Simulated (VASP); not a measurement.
# RaB (P-6m2) in VASP: notebook, part 2 of 2

VASP 6.6.1. Earlier steps stand in the parts before.

**5. Single point, PBEsol (30.47 Å³/atom)**

This run uses another cell than the first one, of 30.47 Å³/atom.

INCAR

```
PREC = Accurate
ENCUT = 500
EDIFF = 1E-6
ISMEAR = 0
SIGMA = 0.05
LREAL = F
LASPH = T
NELM = 120
ALGO = Normal
ISIF = 2
LWAVE = F
LCHARG = T
GGA = PS
LELF = T
LVHAR = T
NBANDS = 14
GGA_COMPAT = F
```

KPOINTS

```
Automatic mesh
0
Gamma
  6 6 4
```

POSCAR

```
RaB
1.0
    4.2768507654      0.0000000000      0.0000000000
   -2.1384253827      3.7038614111      0.0000000000
    0.0000000000      0.0000000000      3.8464693066
Ra B
1 1
Direct
    0.0000000000      0.0000000000      0.0000000000
    0.6666666667      0.3333333333      0.5000000000
```

Potentials or basis: VASP PAW PBE potentials, release 64 (Ra_sv, B).

Run with:

```sh
$ cat potpaw_PBE.64/Ra_sv/POTCAR potpaw_PBE.64/B/POTCAR > POTCAR
$ mpirun -np 1 vasp_std > vasp.out
```

OUTCAR:

```text
PREC = Accurate
   ENCUT = 500
   EDIFF = 1E-6
   ISMEAR = 0
   LREAL = F
   LASPH = T
   NELM = 120
   ISIF = 2
   GGA = PS

 ion  position               nearest neighbor table
   1  0.000  0.000  0.000-
   2  0.667  0.333  0.500-

  LATTYP: Found a hexagonal cell.
 ALAT       =     4.2768507654
 C/A-ratio  =     0.8993695403

  Lattice vectors:

 A1 = (   4.2768507654,   0.0000000000,   0.0000000000)
 A2 = (  -2.1384253827,   3.7038614111,   0.0000000000)
 A3 = (   0.0000000000,   0.0000000000,   3.8464693066)

Analysis of symmetry for initial positions (statically):
=====================================================================
 Subroutine PRICEL returns:
 Original cell was already a primitive cell.

 Routine SETGRP: Setting up the symmetry group for a
 hexagonal supercell.

 Subroutine GETGRP returns: Found 12 space group operations
 (whereof 12 operations were pure point group operations)
 out of a pool of 24 trial point group operations.

The static configuration has the point symmetry D_3h.

Analysis of symmetry for dynamics (positions and initial velocities):
=====================================================================
 Subroutine PRICEL returns:
 Original cell was already a primitive cell.

 Routine SETGRP: Setting up the symmetry group for a
 hexagonal supercell.

 Subroutine GETGRP returns: Found 12 space group operations
 (whereof 12 operations were pure point group operations)
 out of a pool of 24 trial point group operations.

The dynamic configuration has the point symmetry D_3h.

 Subroutine INISYM returns: Found 12 space group operations
 (whereof 12 operations are pure point group operations),
 and found     1 'primitive' translations

----------------------------------------------------------------------------------------

[... 115 lines left out ...]
   AEXX    =    0.0000 exact exchange contribution
   IVDW    =     0    specifies the selected vdW correction
   LEPSILON=     F    determine dielectric tensor
   LRPA    =     F    only Hartree local field effects (RPA)
 non-spin polarized calculation
 Gauss-broadening in eV      SIGMA  =   0.05
  energy-cutoff  :      500.00
  volume of cell :       60.93
 maximum number of plane-waves:      1572
 NGX is ok and might be reduce to    32
   NGX = 15   NGY = 15   NGZ = 15

 number of electron      13.0000000 magnetization

 Free energy of the ion-electron system (eV)
  ---------------------------------------------------
  ext. energy  EPLUGINS =         0.00000000
  ---------------------------------------------------
  free energy    TOTEN  =        -5.94454953 eV

  energy without entropy =       -5.94265816  energy(sigma->0) =       -5.94360385

 E-fermi :   3.3708     XC(G=0):  -9.1320

 val. band max:        3.3630395693   @ k =   0.3333   0.0000   0.5000
 cond. band min:       3.3826809976   @ k =   0.3333   0.3333   0.2500
 fundamental gap:      0.0196414282
 Fermi energy:         3.3708297117

 k-point     1 :       0.0000    0.0000    0.0000
  band No.  band energies     occupation
      1     -26.1751      2.00000
      2      -7.6263      2.00000
      3      -7.6263      2.00000
      4      -7.4460      2.00000
      5      -3.1134      2.00000
      6       3.5057      0.00014
      7       3.5057      0.00014
      8       4.4050      0.00000
      9       5.0931      0.00000
     10       6.2340      0.00000
     11       8.9581      0.00000
     12       8.9581      0.00000
     13      10.7066      0.00000
     14      10.7069      0.00000
[... 326 lines left out ...]
      1     -26.0331      2.00000
      2      -8.7071      2.00000
      3      -8.1526      2.00000
      4      -8.0382      2.00000
      5      -2.0585      2.00000
      6       1.5433      2.00000
      7       3.1759      2.00000
      8       4.8355      0.00000
      9       6.8184      0.00000
     10       8.6883      0.00000
     11       9.4587      0.00000
     12       9.5122      0.00000
     13      11.2589      0.00000
     14      11.9405      0.00000

------------------------ aborting loop because EDIFF is reached ----------------------------------------

  FORCE on cell =-STRESS in cart. coord.  units (eV):
  Direction    XX          YY          ZZ          XY          YZ          ZX
  --------------------------------------------------------------------------------------
  -------------------------------------------------------------------------------------
  Total       -0.3552162     -0.3552162     -0.5744011      0.0000000      0.0000000      0.0000000
  in kB       -9.3403317     -9.3403317    -15.1037499      0.0000000      0.0000000      0.0000000
  external PRESSURE =     -11.2614711 kB  Pullay stress =       0.0000000 kB

 VOLUME and BASIS-vectors are now :
 -----------------------------------------------------------------------------
  energy-cutoff  :      500.00
  volume of cell :       60.93
      direct lattice vectors                 reciprocal lattice vectors
     4.276850765  0.000000000  0.000000000     0.233816903  0.134994252  0.000000000
    -2.138425383  3.703861411  0.000000000     0.000000000  0.269988504  0.000000000
     0.000000000  0.000000000  3.846469307     0.000000000  0.000000000  0.259978677

 POSITION                                       TOTAL-FORCE (eV/Angst)
 -----------------------------------------------------------------------------------
      0.00000      0.00000      0.00000        -0.000000      0.000000      0.000000
      2.13843      1.23462      1.92323         0.000000     -0.000000      0.000000
 -----------------------------------------------------------------------------------
    total drift:                               -0.000000      0.000000      0.000000

  FREE ENERGIE OF THE ION-ELECTRON SYSTEM (eV)
  ---------------------------------------------------
  free  energy   TOTEN  =        -5.9445495260 eV

  energy  without entropy=       -5.9426581644  energy(sigma->0) =       -5.94360385
```

It took 14 s on 1 thread of AMD EPYC 7R13 (Zen 3), shared host; peak memory 0.16 GiB.

What came out:

| Quantity | Value |
| --- | --- |
| Free energy | -5.9445 eV |
| Pressure | -1.1 GPa |
| Band gap on the k mesh | zero (an odd number of electrons rules out a gap without spin polarisation) |

Stress tensor (GPa, compression positive):
```
-0.93  0.00  0.00
 0.00 -0.93  0.00
 0.00  0.00 -1.51
```

Caveat: the k points lie up to 0.41 Å⁻¹ apart, too coarse for converged energies and pressures of a metal; the PAW data sets were made with another functional, which shifts forces and pressure a little; spin-orbit coupling is left out, which moves the levels of the heavy elements; an odd number of electrons without spin polarisation forces a metal; a magnetic or distorted state may lie lower.

**6. The runs side by side**

| cell | gap on the mesh (eV) | pressure (GPa) |
| --- | --- | --- |
| a = 4.233, b = 4.233, c = 3.770 Å, angles 90.0, 90.0, 120.0°, 2 atoms | none | 0.0 |
| a = 4.236, b = 4.236, c = 3.764 Å, angles 90.0, 90.0, 120.0°, 2 atoms | none | 0.0 |
| a = 4.294, b = 4.294, c = 3.824 Å, angles 90.0, 90.0, 120.0°, 2 atoms | none | -1.2 |
| a = 4.277, b = 4.277, c = 3.846 Å, angles 90.0, 90.0, 120.0°, 2 atoms | none | -1.1 |

Alike in all rows: task single point; level PBEsol; potentials or basis VASP PAW PBE potentials, release 64 (Ra_sv, B); no spin polarisation; k mesh 6 × 6 × 4; cutoff (eV) 500; smearing gaussian 0.05 eV.

Caveats: all runs use coarse meshes; the PAW data sets were made with another functional, which shifts forces and pressure a little; spin-orbit coupling is left out, which moves the levels of the heavy elements; an odd number of electrons without spin polarisation forces a metal; a magnetic or distorted state may lie lower.

Total energies depend on the potentials used, so only differences within one code and one set of settings carry meaning.

The gap in the log of VASP goes by the Fermi energy; the results here count the filled bands.